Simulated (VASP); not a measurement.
# GaP (I-4m2) in VASP: single point with HSE06

Aim: the single point of GaP with HSE06.

Program: VASP 6.6.1. These are calculated values, not measurements. Logs are shortened: lines on timing, memory, paths and dates and some standing lists are left out, and cuts for length are marked.

## 1. The cell of the first run

The structure is tetragonal, space group I-4m2 (No. 119). Conventional cell: a = 3.854 Å, b = 3.854 Å, c = 5.678 Å, α = 90.00°, β = 90.00°, γ = 90.00°. Ga (site symmetry -4m2) has 4 P at 2.39 Å within 3.2 Å. P (site symmetry -4m2) has 4 Ga at 2.39 Å within 3.2 Å.

## 2. Single point, HSE06 (uniaxial x strain +4.2%)

File POSCAR:

```
GaP
1.0
    0.0000000000      2.7253992947      2.7253992947
    2.8387759053      0.0000000000      2.7253992947
    2.8387759053      2.7253992947      0.0000000000
Ga P
1 1
Direct
    0.0000000000      0.0000000000      0.0000000000
    0.2500000000      0.2500000000      0.2500000000
```

File INCAR.step1:

```
ALGO     = Normal         # electronic algorithm
EDIFF    = 1E-5           # SCF threshold, eV
ENCUT    = 520            # plane-wave cutoff, eV
GGA      = PE             # functional
ISIF     = 2              # what is computed and relaxed
ISMEAR   = 0              # smearing method
LASPH    = T              # aspherical terms in the spheres
LCHARG   = F              # write CHGCAR
LREAL    = F              # projectors in reciprocal space
LWAVE    = T              # write WAVECAR
NBANDS   = 16             # bands
NELM     = 100            # most SCF steps
PREC     = Accurate       # precision mode
SIGMA    = 0.01           # smearing width, eV
```

File INCAR.step2:

```
ALGO     = Normal         # electronic algorithm
EDIFF    = 1E-6           # SCF threshold, eV
ENCUT    = 520            # plane-wave cutoff, eV
GGA      = PE             # functional
HFSCREEN = 0.2079         # screening, 1/A
ISIF     = 2              # what is computed and relaxed
ISMEAR   = 0              # smearing method
ISTART   = 1            
LASPH    = T              # aspherical terms in the spheres
LCHARG   = F              # write CHGCAR
LHFCALC  = T              # exact exchange
LREAL    = F              # projectors in reciprocal space
LWAVE    = F              # write WAVECAR
NBANDS   = 16             # bands
NELM     = 100            # most SCF steps
PREC     = Accurate       # precision mode
PRECFOCK = Normal       
SIGMA    = 0.01           # smearing width, eV
```

File KPOINTS:

```
k-points
0
Gamma
  6 6 6
```

Potentials or basis: VASP PAW PBE potentials, release 64 (Ga_d, P).

Started as:

```bash
cat potpaw_PBE.64/Ga_d/POTCAR potpaw_PBE.64/P/POTCAR > POTCAR
cp INCAR.step1 INCAR
mpirun -np 1 vasp_std > vasp.out
cp INCAR.step2 INCAR
mpirun -np 1 vasp_std > vasp.out
```

OUTCAR:

```text
EDIFF = 1E-6
   ENCUT = 520
   GGA = PE
   HFSCREEN = 0.2079
   ISIF = 2
   ISMEAR = 0
   ISTART = 1
   LASPH = T
   LHFCALC = T
   LREAL = F
   NELM = 100
   PREC = Accurate
   PRECFOCK = Normal

 ion  position               nearest neighbor table
   1  0.000  0.000  0.000-   2 2.39   2 2.39   2 2.39   2 2.39
   2  0.250  0.250  0.250-   1 2.39   1 2.39   1 2.39   1 2.39

  LATTYP: Found a body centered tetragonal cell.
 ALAT       =     3.8542966454
 C/A-ratio  =     1.4730448465

  Lattice vectors:

 A1 = (   2.8387759053,   0.0000000000,   2.7253992947)
 A2 = (   2.8387759053,   0.0000000000,  -2.7253992947)
 A3 = (  -2.8387759053,   2.7253992947,   0.0000000000)

Analysis of symmetry for initial positions (statically):
=====================================================================
 Subroutine PRICEL returns:
 Original cell was already a primitive cell.

 Routine SETGRP: Setting up the symmetry group for a
 body centered tetragonal supercell.

 Subroutine GETGRP returns: Found  8 space group operations
 (whereof  8 operations were pure point group operations)
 out of a pool of 16 trial point group operations.

The static configuration has the point symmetry D_2d.

Analysis of symmetry for dynamics (positions and initial velocities):
=====================================================================
 Subroutine PRICEL returns:
 Original cell was already a primitive cell.

 Routine SETGRP: Setting up the symmetry group for a
 body centered tetragonal supercell.

 Subroutine GETGRP returns: Found  8 space group operations
 (whereof  8 operations were pure point group operations)
 out of a pool of 16 trial point group operations.

The dynamic configuration has the point symmetry D_2d.

 Subroutine INISYM returns: Found  8 space group operations
 (whereof  8 operations are pure point group operations),
 and found     1 'primitive' translations

----------------------------------------------------------------------------------------

                                     Primitive cell

  volume of cell :      42.1717

  direct lattice vectors                    reciprocal lattice vectors
     0.000000000  2.725399295  2.725399295    -0.176132254  0.183459356  0.183459356
     2.838775905  0.000000000  2.725399295     0.176132254 -0.183459356  0.183459356
     2.838775905  2.725399295  0.000000000     0.176132254  0.183459356 -0.183459356

  length of vectors
     3.854296645  3.935282703  3.935282703     0.313587694  0.313587694  0.313587694

  position of ions in fractional coordinates (direct lattice)
     0.000000000  0.000000000  0.000000000
     0.250000000  0.250000000  0.250000000

  ion indices of the primitive-cell ions
   primitive index   ion index
                 1           1
                 2           2

----------------------------------------------------------------------------------------

 KPOINTS: k-points

Automatic generation of k-mesh.
 Grid dimensions read from file:
 generate k-points for:    6    6    6

 Generating k-lattice:

  Cartesian coordinates                     Fractional coordinates (reciprocal lattice)
    -0.029355376  0.030576559  0.030576559     0.166666667  0.000000000  0.000000000
     0.029355376 -0.030576559  0.030576559     0.000000000  0.166666667 -0.000000000
     0.029355376  0.030576559 -0.030576559     0.000000000 -0.000000000  0.166666667

  Length of vectors
     0.052264616  0.052264616  0.052264616

  Shift w.r.t. Gamma in fractional coordinates (k-lattice)
     0.000000000  0.000000000  0.000000000

 Subroutine IBZKPT returns following result:
 ===========================================

 Found     30 irreducible k-points:

 Following reciprocal coordinates:
            Coordinates               Weight
  0.000000  0.000000  0.000000      1.000000
  0.166667 -0.000000 -0.000000      8.000000
  0.333333  0.000000  0.000000      8.000000
  0.500000  0.000000  0.000000      4.000000
  0.166667  0.166667  0.000000      4.000000
  0.333333  0.166667  0.000000     16.000000
[... 16 lines left out ...]
 -0.333333  0.500000  0.166667      4.000000
  0.333333 -0.333333  0.166667      8.000000
 [... further k-points ...]
   k-points           NKPTS =     30   k-points in BZ     NKDIM =    216   number of bands    NBANDS=     16
   number of dos      NEDOS =    301   number of ions     NIONS =      2
   total plane-waves  NPLWV =  27000
   dimension x,y,z NGX =    30 NGY =   30 NGZ =   30
   dimension x,y,z NGXF=    60 NGYF=   60 NGZF=   60
   ions per type =               1   1
   NGX,Y,Z   is equivalent  to a cutoff of  12.94, 12.67, 12.67 a.u.
   NGXF,Y,Z  is equivalent  to a cutoff of  25.88, 25.35, 25.35 a.u.
 SYSTEM =  unknown system
   PREC   = accura    normal or accurate (medium, high low for compatibility)
   ISTART =      1    job   : 0-new  1-cont  2-samecut
   ICHARG =      0    charge: 1-file 2-atom 10-const
   ISPIN  =      1    spin polarized calculation?
   LNONCOLLINEAR =      F non collinear calculations
   LSORBIT =      F    spin-orbit coupling
   LASPH  =      T    aspherical Exc in radial PAW
   ENCUT  =  520.0 eV  38.22 Ry    6.18 a.u.   7.17  7.32  7.32*2*pi/ulx,y,z
   NELM   =    100;   NELMIN=  2; NELMDL=  0     # of ELM steps
   EDIFF  = 0.1E-05   stopping-criterion for ELM
   LREAL  =      F    real-space projection
   EDIFFG = 0.1E-04   stopping-criterion for IOM
   NSW    =      0    number of steps for IOM
   IBRION =     -1    ionic relax: 0-MD 1-quasi-New 2-CG
   NFREE  =      0    steps in history (QN), initial steepest desc. (CG)
   ISIF   =      2    stress and relaxation
   ISYM   =      3    0-nonsym 1-usesym 2-fastsym
   POTIM  = 0.5000    time-step for ionic-motion
   TEBEG  =    0.0;   TEEND  =   0.0 temperature during run
   PSTRESS=    0.0 pullay stress
   NELECT =      18.0000    total number of electrons
   NUPDOWN=      -1.0000    fix difference up-down
   EMIN   =  10.00;   EMAX   =-10.00  energy-range for DOS
   EFERMI =   0.00;   METHOD = LEGACY
   ISMEAR =     0;   SIGMA  =   0.01  broadening in eV -4-tet -1-fermi 0-gaus
   EFERMI_NEDOS =   21; number of points for ismear=-14 and -15
   IALGO  =     38    algorithm
   IMIX   =      1    mixing-type and parameters
     AMIX     =   0.40;   BMIX     =  1.00
     AMIX_MAG =   1.60;   BMIX_MAG =  1.00
  volume/ion in A,a.u.               =      21.09       142.29
  Fermi-wavevector in a.u.,A,eV,Ry     =   1.232609  2.329293 20.671658  1.519324
  Thomas-Fermi vector in A             =   2.367372
   LORBIT       =      0    0 simple, 1 ext, 2 COOP (PROOUT), +10 PAW based schemes
   GGA     = PE    functional components
   LHFCALC =     T    Hartree Fock is set to
   PRECFOCK=normal    Normal, Fast or Accurate (Low or Medium for compatibility)
   ENCUT4O =  -1.0   cutoff for four orbital integrals eV
   NKREDX  =     1    reduce k-point grid by
   NKREDY  =     1    reduce k-point grid by
   NKREDZ  =     1    reduce k-point grid by
   AEXX    =    0.2500 exact exchange contribution
   HFSCREEN=    0.2079 screening length (either q_TF or 0.3 A-1)
   HFSCREENC=   0.2079 screening length for correlation (either q_TF or 0.3 A-1)
   ENCUTFOCK=  -1.0 apply spherical cutoff to Coloumb kernel
   IVDW    =     0    specifies the selected vdW correction
   LEPSILON=     F    determine dielectric tensor
   LRPA    =     F    only Hartree local field effects (RPA)
 non-spin polarized calculation
 Gauss-broadening in eV      SIGMA  =   0.01
  energy-cutoff  :      520.00
  volume of cell :       42.17
 maximum number of plane-waves:      1148
 NGX is ok and might be reduce to    30

 number of electron      18.0000002 magnetization

 Free energy of the ion-electron system (eV)
  ---------------------------------------------------
  ext. energy  EPLUGINS =         0.00000000
  ---------------------------------------------------
  free energy    TOTEN  =       -10.75505982 eV

  energy without entropy =      -10.75505982  energy(sigma->0) =      -10.75505982

 E-fermi :   3.9429     XC(G=0):  -8.0138

 val. band max:        3.8972448198   @ k =   0.0000   0.0000   0.0000
 cond. band min:       6.0977253906   @ k =   0.5000   0.5000   0.0000
 fundamental gap:      2.2004805708
 Fermi energy:         3.9428963801

 k-point     1 :       0.0000    0.0000    0.0000
  band No.  band energies     occupation
      1     -13.2095      2.00000
      2     -13.1972      2.00000
      3     -13.1972      2.00000
      4     -13.1167      2.00000
      5     -13.1076      2.00000
      6      -9.6454      2.00000
[... 8 lines left out ...]
     15      14.2419      0.00000
     16      15.0302      0.00000

 k-point     2 :       0.1667   -0.0000   -0.0000
  band No.  band energies     occupation
      1     -13.2150      2.00000
      2     -13.1977      2.00000
      3     -13.1912      2.00000
      4     -13.1172      2.00000
      5     -13.1069      2.00000
      6      -9.2825      2.00000
[... 8 lines left out ...]
     15      14.0149      0.00000
     16      14.8034      0.00000

 k-point     3 :       0.3333    0.0000    0.0000
  band No.  band energies     occupation
      1     -13.2376      2.00000
      2     -13.1883      2.00000
      3     -13.1810      2.00000
      4     -13.1162      2.00000
      5     -13.1033      2.00000
      6      -8.3154      2.00000
[... 8 lines left out ...]
     15      14.4622      0.00000
     16      14.7254      0.00000

 k-point     4 :       0.5000    0.0000    0.0000
  band No.  band energies     occupation
      1     -13.2492      2.00000
      2     -13.1843      2.00000
      3     -13.1773      2.00000
      4     -13.1144      2.00000
      5     -13.1002      2.00000
      6      -7.5532      2.00000
[... 8 lines left out ...]
     15      16.4805      0.00000
     16      16.7901      0.00000
[... 324 lines left out ...]
 k-point    22 :       0.3333    0.5000    0.1667
  band No.  band energies     occupation
      1     -13.2546      2.00000
      2     -13.1736      2.00000
      3     -13.1667      2.00000
      4     -13.1285      2.00000
      5     -13.0986      2.00000
      6      -7.4953      2.00000
[... 8 lines left out ...]
     15      16.5239      0.00000
     16      18.0651      0.00000

 k-point    23 :      -0.3333    0.5000    0.1667
  band No.  band energies     occupation
      1     -13.2686      2.00000
      2     -13.1659      2.00000
      3     -13.1524      2.00000
      4     -13.1318      2.00000
      5     -13.0986      2.00000
      6      -6.5567      2.00000
[... 8 lines left out ...]
     15      16.5398      0.00000
     16      18.1014      0.00000

 k-point    24 :       0.3333   -0.3333    0.1667
  band No.  band energies     occupation
      1     -13.2588      2.00000
      2     -13.1732      2.00000
      3     -13.1610      2.00000
      4     -13.1283      2.00000
      5     -13.0991      2.00000
      6      -6.8466      2.00000
[... 8 lines left out ...]
     15      17.6903      0.00000
     16      18.1294      0.00000

 [... further k-points ...]

------------------------ aborting loop because EDIFF is reached ----------------------------------------

  FORCE on cell =-STRESS in cart. coord.  units (eV):
  Direction    XX          YY          ZZ          XY          YZ          ZX
  --------------------------------------------------------------------------------------
  -------------------------------------------------------------------------------------
  Total       -1.3666968     -0.4359144     -0.4359144      0.0000000      0.0000000      0.0000000
  in kB      -51.9231902    -16.5611457    -16.5611457      0.0000000      0.0000000      0.0000000
  external PRESSURE =     -28.3484939 kB  Pullay stress =       0.0000000 kB

 VOLUME and BASIS-vectors are now :
 -----------------------------------------------------------------------------
  energy-cutoff  :      520.00
  volume of cell :       42.17
      direct lattice vectors                 reciprocal lattice vectors
     0.000000000  2.725399295  2.725399295    -0.176132254  0.183459356  0.183459356
     2.838775905  0.000000000  2.725399295     0.176132254 -0.183459356  0.183459356
     2.838775905  2.725399295  0.000000000     0.176132254  0.183459356 -0.183459356

 POSITION                                       TOTAL-FORCE (eV/Angst)
 -----------------------------------------------------------------------------------
      0.00000      0.00000      0.00000         0.000000      0.000000     -0.000000
      1.41939      1.36270      1.36270        -0.000000      0.000000      0.000000
 -----------------------------------------------------------------------------------
    total drift:                               -0.000003      0.000005     -0.000000

  FREE ENERGIE OF THE ION-ELECTRON SYSTEM (eV)
  ---------------------------------------------------
  free  energy   TOTEN  =       -10.7550598156 eV

  energy  without entropy=      -10.7550598156  energy(sigma->0) =      -10.75505982
```

Run time: 1.8 h. Hardware: 1 thread of Oxide Virtual Turin-like, shared host; peak memory 0.27 GiB.

Results:

- Free energy: -10.7551 eV
- Pressure: -2.8 GPa
- Band gap on the k mesh: 2.20 eV (least direct gap 2.33 eV)

Levels at points of the mesh, in eV from the valence-band top:
| k point | band 5 | band 6 | band 7 | band 8 | band 9 | band 10 | band 11 | band 12 | band 13 | band 14 |
| --- | --- | --- | --- | --- | --- | --- | --- | --- | --- | --- |
| (0.00, 0.00, 0.00) | -17.00 | -13.54 | -0.25 | 0.00 | 0.00 | 2.33 | 4.67 | 4.67 | 4.76 | 9.56 |
| (0.50, 0.00, 0.00) | -17.00 | -11.45 | -7.07 | -1.41 | -1.05 | 2.24 | 5.42 | 5.70 | 9.10 | 11.70 |
| (0.50, 0.50, 0.00) | -16.99 | -10.47 | -7.11 | -2.97 | -2.93 | 2.20 | 2.38 | 11.49 | 11.54 | 12.16 |
| (0.00, 0.50, 0.50) | -17.00 | -10.66 | -7.39 | -2.66 | -2.66 | 2.48 | 2.78 | 11.65 | 11.65 | 11.83 |

Caveat: the cell differs from its parent crystal (uniaxial x strain +4.2%); the PAW data sets were made with another functional, which shifts forces and pressure a little.
